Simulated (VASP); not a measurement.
Mn:

```
Mn
1.0
    -1.40709    1.40709    1.40709
     1.40709   -1.40709    1.40709
     1.40709    1.40709   -1.40709
Mn
1
Direct
  0.00000 0.00000 0.00000
```

```yaml
Program: VASP 6.6.1
Task: relaxation of cell and atoms
Functional: PBEsol
Potentials_or_basis: VASP PAW PBE potentials, release 64 (Mn_pv)
Cutoff: 600 eV
k_mesh: 10 × 10 × 10
Occupations: gaussian, width 0.1 eV
Spin: no spin polarisation
```

At the start: pressure -18.6 GPa; volume 11.14 Å³/atom.

Question: Where does the relaxation end?

Answer: Over 4 steps the energy falls by 47.3 meV/atom and the volume is 10.38 Å³/atom (-6.8 %); space group Im-3m (No. 229, to 0.05 Å).

The path:
| step | energy change (eV) | largest force (eV/Å) | pressure (GPa) | volume (Å³) |
| --- | --- | --- | --- | --- |
| 1 | 0.0000 | 0.0000 | -18.57 | 11.14 |
| 2 | 0.1175 | 0.0000 | 49.58 | 9.19 |
| 3 | -0.0472 | 0.0000 | -0.85 | 10.41 |
| 4 | -0.0473 | 0.0000 | -0.18 | 10.38 |

Final structure:
```
CELL_PARAMETERS angstrom
-1.37432 1.37432 1.37432
1.37432 -1.37432 1.37432
1.37432 1.37432 -1.37432
ATOMIC_POSITIONS crystal
Mn 0.00000 0.00000 0.00000
```

Caveat: the PAW data sets were made with another functional, which shifts forces and pressure a little; the run has no spin polarisation.

Timing: the PBEsol cell relaxation behind this took 24 s (wall time) on one MPI rank of Intel Xeon 8259CL. Launch command: `mpirun -np 1 vasp_std > vasp.out`. The host was shared, so the time is rough.
